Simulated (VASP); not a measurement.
# LiBe16 (a cell with a defect) in VASP: relaxation of the atoms with PBE

Aim: the relaxation of the atoms of LiBe16 (a cell with a defect) with PBE.

Program: VASP 6.6.1. These are calculated values, not measurements. Logs are shortened: lines on timing, memory, paths and dates and some standing lists are left out, and cuts for length are marked.

### Step 1. The cell of the first run

The cell holds a defect, 17 atoms: a = 4.580 Å, b = 3.966 Å, c = 7.177 Å, α = 90.00°, β = 90.00°, γ = 90.00°.

### Step 2. Relaxation of the atoms, PBE

File INCAR:

```
  PREC = Accurate
  ENCUT = 520
  EDIFF = 1E-6
  ISMEAR = -1
  SIGMA = 0.15
  LREAL = Auto
  LASPH = True
  NELM = 100
  ALGO = Normal
  ISIF = 2
  LWAVE = False
  LCHARG = False
  GGA = PE
  IBRION = 2
  NSW = 45
  EDIFFG = -0.08
```

File KPOINTS:

```
Automatic mesh
0
Gamma
  3 3 2
```

File POSCAR:

```
LiBe16
1.0
   -2.2900000000     -3.9663960000      0.0000000000
    3.4350000000     -1.9831980000      0.0000000000
    0.0000000000      0.0000000000      7.1768600000
Be Li
16 1
Direct
    0.7500000000      0.5000000000      0.0000000000
    0.5000000000      0.3333333000      0.2500000000
    0.7500000000      0.5000000000      0.5000000000
    0.5000000000      0.3333333000      0.7500000000
    0.5000000000      0.0000000000      0.0000000000
    0.2500000000      0.8333333000      0.2500000000
    0.5000000000      0.0000000000      0.5000000000
    0.2500000000      0.8333333000      0.7500000000
    0.2500000000      0.5000000000      0.0000000000
    0.0000000000      0.3333333000      0.2500000000
    0.2500000000      0.5000000000      0.5000000000
    0.0000000000      0.3333333000      0.7500000000
    0.0000000000      0.0000000000      0.0000000000
    0.7500000000      0.8333333000      0.2500000000
    0.0000000000      0.0000000000      0.5000000000
    0.7500000000      0.8333333000      0.7500000000
   -0.0015491000      0.6546632000      0.1209140000
```

Potentials or basis: VASP PAW PBE potentials, release 64 (Be, Li_sv).

On the command line:

```console
$ cat potpaw_PBE.64/Be/POTCAR potpaw_PBE.64/Li_sv/POTCAR > POTCAR
$ mpirun -np 1 vasp_std > vasp.out
```

OUTCAR:

```text
PREC = Accurate
   ENCUT = 520
   EDIFF = 1E-6
   ISMEAR = -1
   LREAL = Auto
   LASPH = True
   NELM = 100
   ISIF = 2
   GGA = PE
   IBRION = 2
   NSW = 45
   EDIFFG = -0.08

 ion  position               nearest neighbor table
   1  0.750  0.500  0.000-  17 1.56  16 2.23  14 2.23   4 2.23   2 2.23  12 2.23  10 2.23  13 2.29
                             9 2.29   5 2.29   9 2.29  13 2.29   5 2.29
   2  0.500  0.333  0.250-   5 2.23   7 2.23   1 2.23   3 2.23   9 2.23  11 2.23  10 2.29  14 2.29
                             6 2.29  10 2.29  14 2.29   6 2.29
   3  0.750  0.500  0.500-  14 2.23  16 2.23   2 2.23   4 2.23  10 2.23  12 2.23  15 2.29  11 2.29
                             7 2.29  11 2.29  15 2.29   7 2.29
   4  0.500  0.333  0.750-   5 2.23   7 2.23   1 2.23   3 2.23   9 2.23  11 2.23  12 2.29  16 2.29
                             8 2.29  12 2.29  16 2.29   8 2.29
   5  0.500  0.000  0.000-   2 2.23   4 2.23   6 2.23   8 2.23  14 2.23  16 2.23   1 2.29  13 2.29
                             9 2.29  13 2.29   9 2.29   1 2.29
   6  0.250  0.833  0.250-  17 1.64  11 2.23   9 2.23   7 2.23   5 2.23  15 2.23  13 2.23   2 2.29
                            14 2.29  10 2.29  14 2.29  10 2.29   2 2.29
   7  0.500  0.000  0.500-   2 2.23   4 2.23   6 2.23   8 2.23  14 2.23  16 2.23  15 2.29   3 2.29
                            11 2.29  15 2.29  11 2.29   3 2.29
   8  0.250  0.833  0.750-   9 2.23  11 2.23   5 2.23   7 2.23  13 2.23  15 2.23   4 2.29  16 2.29
                            12 2.29  16 2.29  12 2.29   4 2.29
   9  0.250  0.500  0.000-  17 1.57   8 2.23   6 2.23  12 2.23  10 2.23   4 2.23   2 2.23   5 2.29
                             1 2.29  13 2.29   1 2.29  13 2.29   5 2.29
  10  0.000  0.333  0.250-  17 1.58  15 2.23  13 2.23  11 2.23   9 2.23   3 2.23   1 2.23   6 2.29
                             2 2.29  14 2.29   2 2.29  14 2.29   6 2.29
  11  0.250  0.500  0.500-   6 2.23   8 2.23  10 2.23  12 2.23   2 2.23   4 2.23   7 2.29   3 2.29
                            15 2.29   3 2.29  15 2.29   7 2.29
  12  0.000  0.333  0.750-  13 2.23  15 2.23   9 2.23  11 2.23   1 2.23   3 2.23   4 2.29   8 2.29
                            16 2.29   4 2.29  16 2.29   8 2.29
  13  0.000  0.000  0.000-  17 1.62  12 2.23  10 2.23  16 2.23  14 2.23   8 2.23   6 2.23   9 2.29
                             5 2.29   1 2.29   5 2.29   9 2.29   1 2.29
  14  0.750  0.833  0.250-  17 1.63   3 2.23   1 2.23  15 2.23  13 2.23   7 2.23   5 2.23  10 2.29
                             6 2.29   2 2.29   6 2.29  10 2.29   2 2.29
  15  0.000  0.000  0.500-  10 2.23  12 2.23  14 2.23  16 2.23   6 2.23   8 2.23  11 2.29   7 2.29
                             3 2.29   7 2.29  11 2.29   3 2.29
  16  0.750  0.833  0.750-   1 2.23   3 2.23  13 2.23  15 2.23   5 2.23   7 2.23   8 2.29  12 2.29
                             4 2.29   8 2.29  12 2.29   4 2.29
  17  0.998  0.655  0.121-   1 1.56   9 1.57  10 1.58  13 1.62  14 1.63   6 1.64

  LATTYP: Found a simple orthorhombic cell.
 ALAT       =     3.9663962620
 B/A-ratio  =     1.1547004875
 C/A-ratio  =     1.8094157835

  Lattice vectors:

 A1 = (  -3.4350000000,   1.9831980000,   0.0000000000)
 A2 = (  -2.2900000000,  -3.9663960000,   0.0000000000)
 A3 = (   0.0000000000,   0.0000000000,   7.1768600000)

Analysis of symmetry for initial positions (statically):
=====================================================================
 Subroutine PRICEL returns:
 Original cell was already a primitive cell.

 Routine SETGRP: Setting up the symmetry group for a
 simple orthorhombic supercell.

 Subroutine GETGRP returns: Found  1 space group operations
 (whereof  1 operations were pure point group operations)
 out of a pool of  8 trial point group operations.

The static configuration has the point symmetry C_1 .

Analysis of symmetry for dynamics (positions and initial velocities):
=====================================================================
 Subroutine PRICEL returns:
 Original cell was already a primitive cell.

 Routine SETGRP: Setting up the symmetry group for a
 simple orthorhombic supercell.

 Subroutine GETGRP returns: Found  1 space group operations
 (whereof  1 operations were pure point group operations)
 out of a pool of  8 trial point group operations.

The dynamic configuration has the point symmetry C_1 .

 Subroutine INISYM returns: Found  1 space group operations
 (whereof  1 operations are pure point group operations),
 and found     1 'primitive' translations

----------------------------------------------------------------------------------------

                                     Primitive cell

  volume of cell :     130.3755

  direct lattice vectors                    reciprocal lattice vectors
[... 56 lines left out ...]
  Cartesian coordinates                     Fractional coordinates (reciprocal lattice)
    -0.036390102 -0.063029511  0.000000000     0.333333333  0.000000000  0.000000000
     0.072780204 -0.042019674  0.000000000    -0.000000000  0.333333333  0.000000000
     0.000000000  0.000000000  0.069668351     0.000000000  0.000000000  0.500000000

  Length of vectors
     0.072780209  0.084039342  0.069668351

  Shift w.r.t. Gamma in fractional coordinates (k-lattice)
     0.000000000  0.000000000  0.000000000

 Subroutine IBZKPT returns following result:
 ===========================================

 Found     10 irreducible k-points:

 Following reciprocal coordinates:
            Coordinates               Weight
  0.000000  0.000000  0.000000      1.000000
  0.333333  0.000000  0.000000      2.000000
  0.000000  0.333333  0.000000      2.000000
  0.333333  0.333333  0.000000      2.000000
 -0.333333  0.333333  0.000000      2.000000
  0.000000  0.000000  0.500000      1.000000
  0.333333  0.000000  0.500000      2.000000
  0.000000  0.333333  0.500000      2.000000
  0.333333  0.333333  0.500000      2.000000
 -0.333333  0.333333  0.500000      2.000000
   k-points           NKPTS =     10   k-points in BZ     NKDIM =     10   number of bands    NBANDS=     26
   number of dos      NEDOS =    301   number of ions     NIONS =     17
   total plane-waves  NPLWV =  58320
   dimension x,y,z NGX =    36 NGY =   30 NGZ =   54
   dimension x,y,z NGXF=    72 NGYF=   60 NGZF=  108
   ions per type =              16   1
   NGX,Y,Z   is equivalent  to a cutoff of  13.07, 12.57, 12.51 a.u.
   NGXF,Y,Z  is equivalent  to a cutoff of  26.13, 25.15, 25.02 a.u.
 SYSTEM =  unknown system
   PREC   = accura    normal or accurate (medium, high low for compatibility)
   ISTART =      0    job   : 0-new  1-cont  2-samecut
   ICHARG =      2    charge: 1-file 2-atom 10-const
   ISPIN  =      1    spin polarized calculation?
   LNONCOLLINEAR =      F non collinear calculations
   LSORBIT =      F    spin-orbit coupling
   LASPH  =      T    aspherical Exc in radial PAW
   ENCUT  =  520.0 eV  38.22 Ry    6.18 a.u.   8.52  7.37 13.34*2*pi/ulx,y,z
   NELM   =    100;   NELMIN=  2; NELMDL= -5     # of ELM steps
   EDIFF  = 0.1E-05   stopping-criterion for ELM
   LREAL  =      T    real-space projection
   EDIFFG = -.8E-01   stopping-criterion for IOM
   NSW    =     45    number of steps for IOM
   IBRION =      2    ionic relax: 0-MD 1-quasi-New 2-CG
   NFREE  =      1    steps in history (QN), initial steepest desc. (CG)
   ISIF   =      2    stress and relaxation
   ISYM   =      2    0-nonsym 1-usesym 2-fastsym
   POTIM  = 0.5000    time-step for ionic-motion
   TEBEG  =    0.0;   TEEND  =   0.0 temperature during run
   PSTRESS=    0.0 pullay stress
   NELECT =      35.0000    total number of electrons
   NUPDOWN=      -1.0000    fix difference up-down
   EMIN   =  10.00;   EMAX   =-10.00  energy-range for DOS
   EFERMI =   0.00;   METHOD = LEGACY
   ISMEAR =    -1;   SIGMA  =   0.15  broadening in eV -4-tet -1-fermi 0-gaus
   EFERMI_NEDOS =   21; number of points for ismear=-14 and -15
   IALGO  =     38    algorithm
   IMIX   =      4    mixing-type and parameters
     AMIX     =   0.40;   BMIX     =  1.00
     AMIX_MAG =   1.60;   BMIX_MAG =  1.00
  volume/ion in A,a.u.               =       7.67        51.75
  Fermi-wavevector in a.u.,A,eV,Ry     =   1.056085  1.995711 15.174786  1.115315
  Thomas-Fermi vector in A             =   2.191307
   LORBIT       =      0    0 simple, 1 ext, 2 COOP (PROOUT), +10 PAW based schemes
   GGA     = PE    functional components
   LHFCALC =     F    Hartree Fock is set to
   AEXX    =    0.0000 exact exchange contribution
   IVDW    =     0    specifies the selected vdW correction
   LEPSILON=     F    determine dielectric tensor
   LRPA    =     F    only Hartree local field effects (RPA)
 conjugate gradient relaxation of ions
 non-spin polarized calculation
  energy-cutoff  :      520.00
  volume of cell :      130.38
 maximum number of plane-waves:      3531
 NGX is ok and might be reduce to    36

--------------------------------------- Ionic step        1  -------------------------------------------

 number of electron      35.0000000 magnetization

 Free energy of the ion-electron system (eV)
  ---------------------------------------------------
  ext. energy  EPLUGINS =         0.00000000
  ---------------------------------------------------
  free energy    TOTEN  =       -52.91725584 eV

  energy without entropy =      -52.77284301  energy(sigma->0) =      -52.84504942

------------------------ aborting loop because EDIFF is reached ----------------------------------------

  FORCE on cell =-STRESS in cart. coord.  units (eV):
  Direction    XX          YY          ZZ          XY          YZ          ZX
  --------------------------------------------------------------------------------------
  -------------------------------------------------------------------------------------
  Total       11.1688112     11.8965646     11.1307462      0.6384491      0.0608736     -0.1362213
  in kB      137.2528938    146.1962145    136.7851150      7.8458649      0.7480717     -1.6740155
  external PRESSURE =     140.0780744 kB  Pullay stress =       0.0000000 kB
[... 134 lines left out ...]
  FREE ENERGIE OF THE ION-ELECTRON SYSTEM (eV)
  ---------------------------------------------------
  free  energy   TOTEN  =       -56.2687035942 eV

  energy  without entropy=      -56.0939127637  energy(sigma->0) =      -56.18130818

[... ionic steps 4 to 11 ...]

--------------------------------------- Ionic step       12  -------------------------------------------

 number of electron      35.0000000 magnetization

------------------------ aborting loop because EDIFF is reached ----------------------------------------
[... 97 lines left out ...]
--------------------------------------- Ionic step       14  -------------------------------------------

 number of electron      35.0000000 magnetization

 Free energy of the ion-electron system (eV)
  ---------------------------------------------------
  ext. energy  EPLUGINS =         0.00000000
  ---------------------------------------------------
  free energy    TOTEN  =       -56.90299276 eV

  energy without entropy =      -56.74877959  energy(sigma->0) =      -56.82588618

 E-fermi :   6.9630     XC(G=0): -10.6548

 val. band max:        6.8005937990   @ k =   0.3333   0.0000   0.0000
 cond. band min:       7.0272389940   @ k =   0.0000   0.0000   0.0000
 fundamental gap:      0.2266451950
 Fermi energy:         6.9630423732

 k-point     1 :       0.0000    0.0000    0.0000
  band No.  band energies     occupation
      1     -39.3220      2.00000
      2      -4.0784      2.00000
      3      -2.1841      2.00000
      4      -1.7161      2.00000
      5       0.9871      2.00000
      6       1.1669      2.00000
[... 323 lines left out ...]
  FREE ENERGIE OF THE ION-ELECTRON SYSTEM (eV)
  ---------------------------------------------------
  free  energy   TOTEN  =       -56.9029927622 eV

  energy  without entropy=      -56.7487795921  energy(sigma->0) =      -56.82588618

 reached required accuracy - stopping structural energy minimisation
```

It took 11 min on 1 thread of Intel Xeon Platinum 8259CL at 2.50GHz (Skylake/Cascade Lake), shared host; peak memory 0.23 GiB.

What came out:

```
Free energy                  : -56.9030 eV
Energy gained by relaxing    : 234.5 meV/atom
Ionic steps                  : 14
Largest force after relaxing : 0.074 eV/Å
Band gap on the k mesh       : zero (an odd number of electrons rules out a gap without spin polarisation)
```

Forces on the atoms (eV/Å):
```
Be  -0.056 -0.033  0.015
Be   0.036 -0.022  0.028
Be  -0.010 -0.023 -0.026
Be   0.018 -0.009 -0.069
Be  -0.044  0.025 -0.024
Be   0.020 -0.013  0.009
Be  -0.025  0.014  0.020
Be   0.016  0.012  0.032
Be   0.003  0.062  0.016
Be  -0.014  0.007 -0.032
Be   0.014  0.019 -0.024
Be   0.036 -0.021  0.034
Be   0.050 -0.030  0.045
Be   0.025 -0.013  0.011
Be  -0.031  0.018 -0.013
Be  -0.003 -0.021  0.034
Li  -0.035  0.028 -0.054
```

Step by step:
| step | energy change (eV) | largest force (eV/Å) | pressure (GPa) |
| --- | --- | --- | --- |
| 1 | 0.0000 | 5.1303 | 14.01 |
| 2 | -3.3034 | 1.2294 | 11.68 |
| 3 | -3.3514 | 1.5761 | 12.23 |
| 4 | -3.6541 | 0.6264 | 11.98 |
| 5 | -3.6834 | 0.8831 | 12.08 |
| 6 | -3.8353 | 0.4531 | 12.21 |
| 7 | -3.8534 | 0.6979 | 12.36 |
| 8 | -3.9333 | 0.3124 | 12.58 |
| 9 | -3.9354 | 0.3852 | 12.65 |
| 10 | -3.9666 | 0.2424 | 12.66 |
| 11 | -3.9689 | 0.2589 | 12.68 |
| 12 | -3.9809 | 0.1364 | 12.72 |
| 13 | -3.9809 | 0.1419 | 12.73 |
| 14 | -3.9857 | 0.0739 | 12.80 |

Final structure:
```yaml
crystal:
  lattice:
    - [-2.29000, -3.96640, 0.00000]
    - [3.43500, -1.98320, 0.00000]
    - [0.00000, 0.00000, 7.17686]
  atoms:
    - { symbol: Be, position: [0.71408, 0.45581, 0.95849] }
    - { symbol: Be, position: [0.50014, 0.36898, 0.22750] }
    - { symbol: Be, position: [0.74484, 0.48866, 0.49096] }
    - { symbol: Be, position: [0.49978, 0.33195, 0.72643] }
    - { symbol: Be, position: [0.50010, 0.96170, 0.02067] }
    - { symbol: Be, position: [0.28094, 0.87311, 0.28819] }
    - { symbol: Be, position: [0.49979, 0.99927, 0.52105] }
    - { symbol: Be, position: [0.25410, 0.84487, 0.75956] }
    - { symbol: Be, position: [0.28561, 0.45657, 0.95896] }
    - { symbol: Be, position: [0.00029, 0.26831, 0.26954] }
    - { symbol: Be, position: [0.25508, 0.48886, 0.49112] }
    - { symbol: Be, position: [0.99995, 0.34489, 0.73743] }
    - { symbol: Be, position: [0.00021, 0.06926, 0.98701] }
    - { symbol: Be, position: [0.71882, 0.87392, 0.28861] }
    - { symbol: Be, position: [0.99996, 0.98791, 0.51445] }
    - { symbol: Be, position: [0.74581, 0.84512, 0.75970] }
    - { symbol: Li, position: [0.99894, 0.66212, 0.12124] }
```

Caveat: the k points lie up to 0.53 Å⁻¹ apart, too coarse for converged energies and pressures of a metal; the cutoff is under 1.25 times the usual one of these potentials, so pressure, stress and relaxed cells hold a basis-set (Pulay) error; the relaxation stopped at a loose force limit of 0.08 eV/Å, so its end isn't a converged minimum.

The gap in the log of VASP goes by the Fermi energy; the results here count the filled bands.